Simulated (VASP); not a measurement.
Crystal: HoNb3I.

```
Ho Nb I
1.0
     4.87571    0.00000    0.00000
     0.00000    4.87571    0.00000
     0.00000    0.00000    4.87571
Ho Nb I
1 3 1
Direct
  0.00000 0.00000 0.00000
  0.50000 0.50000 0.00000
  0.50000 0.00000 0.50000
  0.00000 0.50000 0.50000
  0.50000 0.50000 0.50000
```

The cell was generated, and may not be a known phase.

- Program: VASP 6.6.1
- Task: relaxation of cell and atoms
- Functional: PBE
- Potentials or basis: VASP PAW PBE potentials, release 64 (Ho_3, Nb_sv, I), 4f in core
- Cutoff: 500 eV
- k mesh: 4 × 4 × 4
- Occupations: gaussian, width 0.1 eV
- Spin: no spin polarisation

At the start: pressure 13.3 GPa; volume 23.18 Å³/atom.

Task: How do energy, volume and symmetry change on relaxing?

Result: Over 4 steps the energy falls by 97.1 meV/atom and the volume is 25.76 Å³/atom (+11.1 %); space group Pm-3m (No. 221, to 0.1 Å) before and after.

Step by step:
| step | energy change (eV) | largest force (eV/Å) | pressure (GPa) | volume (Å³) |
| --- | --- | --- | --- | --- |
| 1 | 0.0000 | 0.0000 | 13.32 | 115.91 |
| 2 | 0.4432 | 0.0000 | -11.34 | 151.33 |
| 3 | -0.4846 | 0.0000 | -0.43 | 129.30 |
| 4 | -0.4853 | 0.0000 | -0.05 | 128.81 |

Final structure:
```xyz
5
Lattice="5.0503 0.0000 0.0000 0.0000 5.0503 0.0000 0.0000 0.0000 5.0503" Properties=species:S:1:pos:R:3 pbc="T T T"
Ho    0.0000    0.0000    0.0000
Nb    2.5252    2.5252    0.0000
Nb    2.5252    0.0000    2.5252
Nb    0.0000    2.5252    2.5252
I     2.5252    2.5252    2.5252
```

Caveat: an odd number of electrons without spin polarisation forces a metal; a magnetic or distorted state may lie lower; the run has no spin polarisation.

Run time: the PBE cell relaxation behind this (5 atoms in its input) took 83 s of wall time on one MPI rank of Intel Xeon 6975P-C (Granite Rapids). Command: `mpirun -np 1 vasp_std > vasp.out`. The host was shared with other jobs, which can slow a run.
